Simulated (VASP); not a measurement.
# SnO2 (I4_1/amd) in VASP: further runs

SnO2 is run at these levels: PBEsol, LDA, r2SCAN; tasks: relaxation of cell and atoms, single point.

Everything below comes from runs of VASP 6.6.1. Logs are shortened: lines on timing, memory, paths and dates and some standing lists are left out, and cuts for length are marked.

### Step 1. The cell of the first run

Symmetry: I4_1/amd, No. 141, tetragonal system. The conventional cell has a = 4.000 Å, b = 4.000 Å, c = 10.247 Å, α = 90.00°, β = 90.00°, γ = 90.00°. Sn (site symmetry -4m2) has 6 O at 2.06 to 2.09 Å within 2.7 Å. Within 2.7 Å of O (site symmetry 2mm) lie 3 Sn at 2.06 to 2.09 Å and 2 O at 2.57 Å.

### Step 2. Relaxation of cell and atoms, PBEsol

Contents of INCAR:

```
PREC = Accurate ; ENCUT = 600
EDIFF = 1E-6 ; ISMEAR = -1
SIGMA = 0.05 ; LREAL = F
LASPH = T ; NELM = 60
ALGO = Normal ; ISIF = 3
LWAVE = F ; LCHARG = F
GGA = PS ; IBRION = 2
NSW = 60 ; EDIFFG = -0.01
```

Contents of KPOINTS:

```
regular mesh
0
Gamma
  9 9 9
```

Contents of POSCAR:

```
SnO2
1.0
   -2.0000686112      2.0000686112      5.1236788559
    2.0000686112     -2.0000686112      5.1236788559
    2.0000686112      2.0000686112     -5.1236788559
Sn O
2 4
Direct
    0.0000000000      0.0000000000      0.0000000000
    0.7500000000      0.2500000000      0.5000000000
    0.5465225900      0.0465225900      0.5000000000
    0.2034774100      0.2034774100      0.0000000000
    0.9534774100      0.4534774100      0.5000000000
    0.7965225900      0.7965225900      0.0000000000
```

Potentials or basis: VASP PAW PBE potentials, release 64 (Sn_d, O).

On the command line:

```console
> cat potpaw_PBE.64/Sn_d/POTCAR potpaw_PBE.64/O/POTCAR > POTCAR
> mpirun -np 1 vasp_std > vasp.out
```

OUTCAR:

```text
PREC = Accurate
   ENCUT = 600
   EDIFF = 1E-6
   ISMEAR = -1
   LREAL = F
   LASPH = T
   NELM = 60
   ISIF = 3
   GGA = PS
   IBRION = 2
   NSW = 60
   EDIFFG = -0.01

 ion  position               nearest neighbor table
   1  0.000  0.000  0.000-   3 2.06   5 2.06   3 2.06   5 2.06   4 2.09   6 2.09   2 3.25   2 3.25
                             2 3.25   2 3.25
   2  0.750  0.250  0.500-   6 2.06   4 2.06   6 2.06   4 2.06   3 2.09   5 2.09   1 3.25   1 3.25
                             1 3.25   1 3.25
   3  0.547  0.047  0.500-   1 2.06   1 2.06   2 2.09
   4  0.203  0.203  0.000-   2 2.06   2 2.06   1 2.09
   5  0.953  0.453  0.500-   1 2.06   1 2.06   2 2.09
   6  0.797  0.797  0.000-   2 2.06   2 2.06   1 2.09

  LATTYP: Found a body centered tetragonal cell.
 ALAT       =     4.0001372224
 C/A-ratio  =     2.5617515455

  Lattice vectors:

 A1 = (  -2.0000686112,   2.0000686112,   5.1236788559)
 A2 = (   2.0000686112,  -2.0000686112,   5.1236788559)
 A3 = (   2.0000686112,   2.0000686112,  -5.1236788559)

Analysis of symmetry for initial positions (statically):
=====================================================================
 Subroutine PRICEL returns:
 Original cell was already a primitive cell.

 Routine SETGRP: Setting up the symmetry group for a
 body centered tetragonal supercell.

 Subroutine GETGRP returns: Found 16 space group operations
 (whereof  8 operations were pure point group operations)
 out of a pool of 16 trial point group operations.

The static configuration has the point symmetry D_2d.
 The point group associated with its full space group is D_4h.

Analysis of symmetry for dynamics (positions and initial velocities):
=====================================================================
 Subroutine PRICEL returns:
 Original cell was already a primitive cell.

 Routine SETGRP: Setting up the symmetry group for a
 body centered tetragonal supercell.

 Subroutine GETGRP returns: Found 16 space group operations
 (whereof  8 operations were pure point group operations)
 out of a pool of 16 trial point group operations.

The dynamic configuration has the point symmetry D_2d.
 The point group associated with its full space group is D_4h.

 Subroutine INISYM returns: Found 16 space group operations
 (whereof  8 operations are pure point group operations),
 and found     1 'primitive' translations

----------------------------------------------------------------------------------------

                                     Primitive cell

  volume of cell :      81.9845

  direct lattice vectors                    reciprocal lattice vectors
    -2.000068611  2.000068611  5.123678856     0.000000000  0.249991424  0.097586132
     2.000068611 -2.000068611  5.123678856     0.249991424  0.000000000  0.097586132
     2.000068611  2.000068611 -5.123678856     0.249991424  0.249991424  0.000000000

  length of vectors
     5.852574982  5.852574982  5.852574982     0.268363122  0.268363122  0.353541262

  position of ions in fractional coordinates (direct lattice)
     0.000000000  0.000000000  0.000000000
     0.750000000  0.250000000  0.500000000
     0.546522590  0.046522590  0.500000000
     0.203477410  0.203477410  0.000000000
     0.953477410  0.453477410  0.500000000
     0.796522590  0.796522590  0.000000000

  ion indices of the primitive-cell ions
   primitive index   ion index
                 1           1
                 2           2
                 3           3
                 4           4
                 5           5
                 6           6

----------------------------------------------------------------------------------------

 KPOINTS: regular mesh

Automatic generation of k-mesh.
 Grid dimensions read from file:
 generate k-points for:    9    9    9

 Generating k-lattice:

  Cartesian coordinates                     Fractional coordinates (reciprocal lattice)
     0.000000000  0.027776825  0.010842904     0.111111111  0.000000000 -0.000000000
     0.027776825  0.000000000  0.010842904     0.000000000  0.111111111 -0.000000000
     0.027776825  0.027776825  0.000000000     0.000000000  0.000000000  0.111111111

  Length of vectors
     0.029818125  0.029818125  0.039282362

  Shift w.r.t. Gamma in fractional coordinates (k-lattice)
     0.000000000  0.000000000  0.000000000

 Subroutine IBZKPT returns following result:
 ===========================================

 Found     75 irreducible k-points:

 Following reciprocal coordinates:
            Coordinates               Weight
  0.000000  0.000000  0.000000      1.000000
  0.111111  0.000000 -0.000000      8.000000
  0.222222  0.000000  0.000000      8.000000
  0.333333  0.000000 -0.000000      8.000000
  0.444444  0.000000  0.000000      8.000000
  0.111111  0.111111 -0.000000      8.000000
[... 16 lines left out ...]
 -0.333333  0.333333  0.000000      4.000000
  0.444444  0.444444  0.000000      8.000000
 [... further k-points ...]
   k-points           NKPTS =     75   k-points in BZ     NKDIM =     75   number of bands    NBANDS=     31
   number of dos      NEDOS =    301   number of ions     NIONS =      6
   total plane-waves  NPLWV = 110592
   dimension x,y,z NGX =    48 NGY =   48 NGZ =   48
   dimension x,y,z NGXF=    96 NGYF=   96 NGZF=   96
   ions per type =               2   4
   NGX,Y,Z   is equivalent  to a cutoff of  13.63, 13.63, 13.63 a.u.
   NGXF,Y,Z  is equivalent  to a cutoff of  27.27, 27.27, 27.27 a.u.
 SYSTEM =  unknown system
   PREC   = accura    normal or accurate (medium, high low for compatibility)
   ISTART =      0    job   : 0-new  1-cont  2-samecut
   ICHARG =      2    charge: 1-file 2-atom 10-const
   ISPIN  =      1    spin polarized calculation?
   LNONCOLLINEAR =      F non collinear calculations
   LSORBIT =      F    spin-orbit coupling
   LASPH  =      T    aspherical Exc in radial PAW
   ENCUT  =  600.0 eV  44.10 Ry    6.64 a.u.  11.69 11.69 11.69*2*pi/ulx,y,z
   NELM   =     60;   NELMIN=  2; NELMDL= -5     # of ELM steps
   EDIFF  = 0.1E-05   stopping-criterion for ELM
   LREAL  =      F    real-space projection
   EDIFFG = -.1E-01   stopping-criterion for IOM
   NSW    =     60    number of steps for IOM
   IBRION =      2    ionic relax: 0-MD 1-quasi-New 2-CG
   NFREE  =      1    steps in history (QN), initial steepest desc. (CG)
   ISIF   =      3    stress and relaxation
   ISYM   =      2    0-nonsym 1-usesym 2-fastsym
   POTIM  = 0.5000    time-step for ionic-motion
   TEBEG  =    0.0;   TEEND  =   0.0 temperature during run
   PSTRESS=    0.0 pullay stress
   NELECT =      52.0000    total number of electrons
   NUPDOWN=      -1.0000    fix difference up-down
   EMIN   =  10.00;   EMAX   =-10.00  energy-range for DOS
   EFERMI =   0.00;   METHOD = LEGACY
   ISMEAR =    -1;   SIGMA  =   0.05  broadening in eV -4-tet -1-fermi 0-gaus
   EFERMI_NEDOS =   21; number of points for ismear=-14 and -15
   IALGO  =     38    algorithm
   IMIX   =      4    mixing-type and parameters
     AMIX     =   0.40;   BMIX     =  1.00
     AMIX_MAG =   1.60;   BMIX_MAG =  1.00
  volume/ion in A,a.u.               =      13.66        92.21
  Fermi-wavevector in a.u.,A,eV,Ry     =   1.406583  2.658057 26.918799  1.978476
  Thomas-Fermi vector in A             =   2.528929
   LORBIT       =      0    0 simple, 1 ext, 2 COOP (PROOUT), +10 PAW based schemes
   GGA     = PS    functional components
   LHFCALC =     F    Hartree Fock is set to
   AEXX    =    0.0000 exact exchange contribution
   IVDW    =     0    specifies the selected vdW correction
   LEPSILON=     F    determine dielectric tensor
   LRPA    =     F    only Hartree local field effects (RPA)
 conjugate gradient relaxation of ions
 non-spin polarized calculation
  energy-cutoff  :      600.00
  volume of cell :       81.98
 maximum number of plane-waves:      2760
   NGX = 23   NGY = 23   NGZ = 23

--------------------------------------- Ionic step        1  -------------------------------------------

 number of electron      52.0000007 magnetization

 Free energy of the ion-electron system (eV)
  ---------------------------------------------------
  ext. energy  EPLUGINS =         0.00000000
  ---------------------------------------------------
  free energy    TOTEN  =       -39.22763124 eV

  energy without entropy =      -39.22763123  energy(sigma->0) =      -39.22763124

------------------------ aborting loop because EDIFF is reached ----------------------------------------

  FORCE on cell =-STRESS in cart. coord.  units (eV):
  Direction    XX          YY          ZZ          XY          YZ          ZX
  --------------------------------------------------------------------------------------
  -------------------------------------------------------------------------------------
  Total        0.7243739      0.7243739      0.2659757      0.0000000      0.0000000      0.0000000
  in kB       14.1560377     14.1560377      5.1978161      0.0000000      0.0000000      0.0000000
  external PRESSURE =      11.1699638 kB  Pullay stress =       0.0000000 kB
[... 145 lines left out ...]
  energy  without entropy=      -39.2307277756  energy(sigma->0) =      -39.23072778

--------------------------------------- Ionic step        5  -------------------------------------------

 number of electron      52.0000003 magnetization

 Free energy of the ion-electron system (eV)
  ---------------------------------------------------
  ext. energy  EPLUGINS =         0.00000000
  ---------------------------------------------------
  free energy    TOTEN  =       -39.23080991 eV

  energy without entropy =      -39.23080990  energy(sigma->0) =      -39.23080991

 E-fermi :   4.7012     XC(G=0): -10.5096

 val. band max:        3.8390232557   @ k =   0.4444   0.3333   0.1111
 cond. band min:       5.3434598799   @ k =   0.0000   0.0000   0.0000
 fundamental gap:      1.5044366242
 Fermi energy:         4.7011973310

 k-point     1 :       0.0000    0.0000    0.0000
  band No.  band energies     occupation
      1     -16.4766      2.00000
      2     -16.4490      2.00000
      3     -16.3132      2.00000
      4     -15.7717      2.00000
      5     -15.6650      2.00000
      6     -15.6650      2.00000
[... 805 lines left out ...]
     30      11.6469      0.00000
     31      12.4172      0.00000

 [... further k-points ...]

------------------------ aborting loop because EDIFF is reached ----------------------------------------

  FORCE on cell =-STRESS in cart. coord.  units (eV):
  Direction    XX          YY          ZZ          XY          YZ          ZX
  --------------------------------------------------------------------------------------
  -------------------------------------------------------------------------------------
  Total       -0.0149706     -0.0149706      0.0396909      0.0000000     -0.0000000      0.0000000
  in kB       -0.2902980     -0.2902980      0.7696543      0.0000000     -0.0000000      0.0000000
  external PRESSURE =       0.0630194 kB  Pullay stress =       0.0000000 kB
[... 21 lines left out ...]
  FREE ENERGIE OF THE ION-ELECTRON SYSTEM (eV)
  ---------------------------------------------------
  free  energy   TOTEN  =       -39.2308099119 eV

  energy  without entropy=      -39.2308099000  energy(sigma->0) =      -39.23080991

 reached required accuracy - stopping structural energy minimisation
```

Wall time 21 min (1 thread of AMD EPYC 7R13 (Zen 3), shared host); peak memory 0.41 GiB.

What came out:

- Free energy: -39.2308 eV
- Relaxed volume: 13.77 Å³/atom
- Relaxed cell: a = 5.858 Å, b = 5.858 Å, c = 5.858 Å, α = 139.91°, β = 139.91°, γ = 57.99°
- Space group after relaxing (to 0.1 Å): I4_1/amd (No. 141)
- Energy gained by relaxing: 0.5 meV/atom
- Ionic steps: 5
- Pressure after relaxing: 0.0 GPa
- Largest force after relaxing: 0.009 eV/Å
- Band gap on the k mesh: 1.50 eV (least direct gap 1.88 eV)

Forces on the atoms (eV/Å):
```
Sn   0.000  0.000  0.000
Sn   0.000  0.000  0.000
O    0.000  0.000  0.009
O    0.000  0.000 -0.009
O    0.000  0.000 -0.009
O    0.000  0.000  0.009
```

The path:
| step | energy change (eV) | largest force (eV/Å) | pressure (GPa) | volume (Å³) |
| --- | --- | --- | --- | --- |
| 1 | 0.0000 | 0.0574 | 1.12 | 81.98 |
| 2 | -0.0014 | 0.0584 | -1.07 | 83.12 |
| 3 | -0.0028 | 0.0575 | -0.19 | 82.65 |
| 4 | -0.0031 | 0.0161 | 0.09 | 82.61 |
| 5 | -0.0032 | 0.0088 | 0.01 | 82.62 |

Final structure:
```cif
data_structure
_symmetry_space_group_name_H-M 'P 1'
_symmetry_Int_Tables_number 1
_cell_length_a 5.8581
_cell_length_b 5.8581
_cell_length_c 5.8581
_cell_angle_alpha 139.912
_cell_angle_beta 139.912
_cell_angle_gamma 57.987
_cell_volume 82.62
loop_
_atom_site_label
_atom_site_type_symbol
_atom_site_fract_x
_atom_site_fract_y
_atom_site_fract_z
_atom_site_occupancy
Sn1 Sn 0.00000 0.00000 0.00000 1
Sn2 Sn 0.75000 0.25000 0.50000 1
O1 O 0.54687 0.04687 0.50000 1
O2 O 0.20313 0.20313 0.00000 1
O3 O 0.95313 0.45313 0.50000 1
O4 O 0.79687 0.79687 0.00000 1
```

Caveat: the PAW data sets were made with another functional, which shifts forces and pressure a little; spin-orbit coupling is left out, which moves the levels of the heavy elements. A k mesh can miss the band edges.

[end of part 1 of 2]
